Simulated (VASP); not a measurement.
Input of a VASP 6.6.1 run:

INCAR

```
ALGO = Normal ; EDIFF = 1E-7
EDIFFG = -0.04 ; ENCUT = 500
GGA = PE ; GGA_COMPAT = F
IBRION = 2 ; ISIF = 3
ISMEAR = 0 ; LASPH = T
LCHARG = F ; LREAL = F
LWAVE = F ; NELM = 120
NELMIN = 4 ; NSW = 90
PREC = Accurate ; SIGMA = 0.1
```

File KPOINTS:

```
k-points
0
Gamma
  6 6 2
```

Contents of POSCAR:

```
AsH3
1.0
    4.4590762372      0.0000000000      0.0000000000
   -2.2295381186      3.8616732989      0.0000000000
    0.0000000000      0.0000000000      7.7901162905
H As
6 2
Direct
    0.0000000000      0.0000000000      0.2500000000
    0.0000000000      0.0000000000      0.7500000000
    0.3333333333      0.6666666667      0.5833000000
    0.6666666667      0.3333333333      0.0833000000
    0.3333333333      0.6666666667      0.9167000000
    0.6666666667      0.3333333333      0.4167000000
    0.3333333333      0.6666666667      0.2500000000
    0.6666666667      0.3333333333      0.7500000000
```

Potentials or basis: VASP PAW PBE potentials, release 64 (H, As).

Launch:

```console
$ cat potpaw_PBE.64/H/POTCAR potpaw_PBE.64/As/POTCAR > POTCAR
$ mpirun -np 1 vasp_std > vasp.out
```

**Question.** Estimate the space group after relaxing (to 0.1 Å).

**Answer.** P6_3/mmc (No. 194).

**Question.** What does it give for the relaxed cell?

**Answer.** a = 3.408 Å, b = 3.408 Å, c = 6.627 Å, α = 90.00°, β = 90.00°, γ = 120.00°.

Forces in eV/Å, atoms in the order of the input:
```
H    0.000  0.000  0.000
H    0.000  0.000  0.000
H    0.000  0.000 -0.029
H    0.000  0.000 -0.029
H    0.000  0.000  0.029
H    0.000  0.000  0.029
As   0.000  0.000  0.000
As   0.000  0.000  0.000
```

Caveat: the k points lie up to 0.47 Å⁻¹ apart in the final cell, too coarse for converged energies and pressures of a metal.

Timing: the PBE cell relaxation behind this (8 atoms in its input) took 9.1 min on one MPI rank of Intel Xeon (Emerald Rapids). The host was shared, so the time is rough.
